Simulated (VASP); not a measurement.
# Ca (R-3m) in VASP: a series of runs, part 2 of 2

VASP 6.6.1. Earlier steps stand in the parts before.

**3. Relaxation of cell and atoms, PBEsol**

The input, INCAR:

```
ALGO = Normal
EDIFF = 1E-7
EDIFFG = -0.04
ENCUT = 600
GGA = PS
IBRION = 2
ISIF = 3
ISMEAR = 0
LASPH = True
LCHARG = False
LREAL = False
LWAVE = False
NELM = 80
NSW = 90
PREC = Accurate
SIGMA = 0.1
```

The input, KPOINTS:

```
k-points
0
Gamma
  6 6 6
```

The input, POSCAR:

```
Ca
1.0
    2.4164811538      1.3951560447      4.4810745805
   -2.4164811538      1.3951560447      4.4810745805
    0.0000000000     -2.7903120893      4.4810745805
Ca
2
Direct
    0.2275400000      0.2275400000      0.2275400000
    0.7724600000      0.7724600000      0.7724600000
```

Potentials or basis: VASP PAW PBE potentials, release 64 (Ca_sv).

Started as:

```sh
$ cat potpaw_PBE.64/Ca_sv/POTCAR > POTCAR
$ mpirun -np 1 vasp_std > vasp.out
```

OUTCAR:

```text
EDIFF = 1E-7
   EDIFFG = -0.04
   ENCUT = 600
   GGA = PS
   IBRION = 2
   ISIF = 3
   ISMEAR = 0
   LASPH = True
   LREAL = False
   NELM = 80
   NSW = 90
   PREC = Accurate

 ion  position               nearest neighbor table
   1  0.228  0.228  0.228-
   2  0.772  0.772  0.772-

  LATTYP: Found a trigonal (rhomboedric) cell.
 ALAT       =     5.2788134038
 COS(alpha) =     0.5808936906

  Lattice vectors:

 A1 = (   2.4164811538,   1.3951560447,   4.4810745805)
 A2 = (  -2.4164811538,   1.3951560447,   4.4810745805)
 A3 = (   0.0000000000,  -2.7903120893,   4.4810745805)

Analysis of symmetry for initial positions (statically):
=====================================================================
 Subroutine PRICEL returns:
 Original cell was already a primitive cell.

 Routine SETGRP: Setting up the symmetry group for a
 trigonal (rhombohedral) supercell.

 Subroutine GETGRP returns: Found 12 space group operations
 (whereof 12 operations were pure point group operations)
 out of a pool of 12 trial point group operations.

The static configuration has the point symmetry D_3d.

Analysis of symmetry for dynamics (positions and initial velocities):
=====================================================================
 Subroutine PRICEL returns:
 Original cell was already a primitive cell.

 Routine SETGRP: Setting up the symmetry group for a
 trigonal (rhombohedral) supercell.

 Subroutine GETGRP returns: Found 12 space group operations
 (whereof 12 operations were pure point group operations)
 out of a pool of 12 trial point group operations.

The dynamic configuration has the point symmetry D_3d.

 Subroutine INISYM returns: Found 12 space group operations
 (whereof 12 operations are pure point group operations),
 and found     1 'primitive' translations

----------------------------------------------------------------------------------------

                                     Primitive cell

  volume of cell :      90.6441

  direct lattice vectors                    reciprocal lattice vectors
     2.416481154  1.395156045  4.481074580     0.206912435  0.119460950  0.074386919
    -2.416481154  1.395156045  4.481074580    -0.206912435  0.119460950  0.074386919
[... 141 lines left out ...]
  -------------------------------------------------------------------------------------
  Total        0.0240247      0.0240247     -0.4270856      0.0000000     -0.0000000      0.0000000
  in kB        0.4246483      0.4246483     -7.5489385      0.0000000     -0.0000000      0.0000000
  external PRESSURE =      -2.2332140 kB  Pullay stress =       0.0000000 kB
[... 89 lines left out ...]
  FREE ENERGIE OF THE ION-ELECTRON SYSTEM (eV)
  ---------------------------------------------------
  free  energy   TOTEN  =        -3.5005039952 eV

  energy  without entropy=       -3.4893595246  energy(sigma->0) =       -3.49493176

 E-fermi :   3.5272     XC(G=0):  -9.0093

 val. band max:        3.4433204778   @ k =   0.3333   0.0000  -0.0000
 cond. band min:       3.5314502161   @ k =  -0.3333   0.3333   0.1667
 fundamental gap:      0.0881297382
 Fermi energy:         3.5272189002

 k-point     1 :       0.0000    0.0000    0.0000
  band No.  band energies     occupation
      1     -37.6379      2.00000
      2     -37.5522      2.00000
      3     -19.0454      2.00000
      4     -18.5877      2.00000
      5     -18.5877      2.00000
      6     -18.5114      2.00000
      7     -18.5052      2.00000
      8     -18.5052      2.00000
      9      -1.1229      2.00000
     10       2.3617      2.00000
     11       4.1193      0.00000
     12       5.9056      0.00000
     13       5.9056      0.00000
     14       6.0301      0.00000
[... 379 lines left out ...]
      3     -18.9432      2.00000
      4     -18.9243      2.00000
      5     -18.7171      2.00000
      6     -18.6377      2.00000
      7     -18.6192      2.00000
      8     -18.5842      2.00000
      9       2.5510      2.00000
     10       2.6641      2.00000
     11       3.7019      0.01349
     12       3.8398      0.00001
     13       5.0216      0.00000
     14       5.4189      0.00000

 [... further k-points ...]

[... ionic steps 4 to 27 ...]

--------------------------------------- Ionic step       28  -------------------------------------------

 number of electron      19.9999998 magnetization

------------------------ aborting loop because EDIFF is reached ----------------------------------------
[... 67 lines left out ...]
--------------------------------------- Ionic step       30  -------------------------------------------

 number of electron      19.9999996 magnetization

 Free energy of the ion-electron system (eV)
  ---------------------------------------------------
  ext. energy  EPLUGINS =         0.00000000
  ---------------------------------------------------
  free energy    TOTEN  =        -4.24768091 eV

  energy without entropy =       -4.22615188  energy(sigma->0) =       -4.23691640

 E-fermi :   2.0845     XC(G=0):  -7.9465

 val. band max:        2.0821143972   @ k =   0.1667  -0.0000  -0.0000
 cond. band min:       2.0955174116   @ k =  -0.3333   0.1667  -0.0000
 fundamental gap:      0.0134030144
 Fermi energy:         2.0845077533

 k-point     1 :       0.0000    0.0000    0.0000
  band No.  band energies     occupation
      1     -39.6786      2.00000
      2     -39.6615      2.00000
      3     -20.8306      2.00000
      4     -20.6880      2.00000
      5     -20.6880      2.00000
      6     -20.6654      2.00000
      7     -20.6652      2.00000
      8     -20.6652      2.00000
      9      -2.0476      2.00000
     10       1.0437      2.00000
     11       1.9459      1.95010
     12       4.3229      0.00000
     13       4.3229      0.00000
     14       4.4422      0.00000
[... 420 lines left out ...]
  FREE ENERGIE OF THE ION-ELECTRON SYSTEM (eV)
  ---------------------------------------------------
  free  energy   TOTEN  =        -4.2476809142 eV

  energy  without entropy=       -4.2261518811  energy(sigma->0) =       -4.23691640

 reached required accuracy - stopping structural energy minimisation
```

It took 30 min on 1 thread of Intel Xeon 6975P-C (Granite Rapids), shared host; peak memory 0.31 GiB.

What came out:

```yaml
Free_energy: -4.2477 eV
Relaxed_volume: 40.43 Å³/atom
Relaxed_cell: a = 6.669 Å, b = 6.669 Å, c = 6.669 Å, α = 33.59°, β = 33.59°, γ = 33.59°
Space_group_after_relaxing_to_0.1_Å: Fm-3m (No. 225)
Energy_gained_by_relaxing: 591.9 meV/atom
Ionic_steps: 30
Pressure_after_relaxing: 0.0 GPa
Largest_force_after_relaxing: 0.005 eV/Å
Band_gap_on_the_k_mesh: zero (bands 10 and 11 overlap by 0.16 eV)
```

Forces in eV/Å, atoms in the order of the input:
```
Ca   0.000  0.000 -0.005
Ca   0.000  0.000  0.005
```

Step by step:
```tsv
step	energy change (eV)	largest force (eV/Å)	pressure (GPa)	volume (Å³)
1	0.0000	1.4078	-0.22	90.64
2	-0.1754	1.1348	-0.46	89.81
3	-0.4365	0.1424	-0.66	87.31
4	-0.4396	0.0069	-0.64	87.00
5	-0.4626	0.0540	-0.15	83.27
6	-0.4775	0.1517	0.65	78.53
7	-0.4937	0.1683	0.80	77.87
8	-0.5525	0.2209	1.28	75.73
9	-0.6956	0.3351	2.77	70.88
10	-0.6496	0.5673	9.25	59.44
11	-0.7799	0.4787	5.90	64.50
12	-0.7592	0.5091	6.94	62.70
13	-0.7641	0.5096	6.98	62.65
14	-0.7756	0.5108	7.11	62.47
15	-0.7848	0.5120	7.41	62.07
16	-0.7982	0.5037	7.23	62.34
17	-0.8369	0.4788	6.73	63.16
18	-0.9070	0.4313	5.77	64.81
19	-1.0199	0.3456	4.10	68.21
20	-1.1500	0.2106	1.49	75.33
21	-1.1225	0.0539	-1.70	90.94
22	-1.1790	0.1237	-0.17	81.87
23	-1.1792	0.1293	-0.05	81.32
24	-1.1791	0.1337	0.04	80.90
25	-1.1795	0.1271	0.04	80.87
26	-1.1808	0.1069	0.06	80.78
27	-1.1825	0.0658	0.09	80.59
28	-1.1832	0.0184	0.17	80.22
29	-1.1834	0.0099	0.14	80.34
30	-1.1837	0.0046	0.02	80.86
```

Final structure:
```cif
data_structure
_symmetry_space_group_name_H-M 'P 1'
_symmetry_Int_Tables_number 1
_cell_length_a 6.6688
_cell_length_b 6.6688
_cell_length_c 6.6688
_cell_angle_alpha 33.589
_cell_angle_beta 33.589
_cell_angle_gamma 33.589
_cell_volume 80.86
loop_
_atom_site_label
_atom_site_type_symbol
_atom_site_fract_x
_atom_site_fract_y
_atom_site_fract_z
_atom_site_occupancy
Ca1 Ca 0.25006 0.25006 0.25006 1
Ca2 Ca 0.74994 0.74994 0.74994 1
```

Levels at points of the mesh, in eV from the Fermi level:
| k point | band 8 | band 9 | band 10 | band 11 | band 12 | band 13 |
| --- | --- | --- | --- | --- | --- | --- |
| (0.00, 0.00, 0.00) | -22.75 | -4.13 | -1.04 | -0.14 | 2.24 | 2.24 |
| (0.50, 0.00, 0.00) | -22.79 | -0.83 | -0.83 | 0.39 | 0.39 | 1.40 |
| (0.50, 0.50, 0.00) | -22.77 | -1.04 | -0.53 | -0.14 | 0.52 | 1.02 |
| (0.50, 0.50, 0.50) | -22.76 | -3.08 | -3.07 | 1.41 | 1.42 | 2.50 |

Caveat: a cell axis changed by over 15 % at a fixed basis, so the end point is rough; the PAW data sets were made with another functional, which shifts forces and pressure a little.

The gap in the log of VASP goes by the Fermi energy; the results here count the filled bands.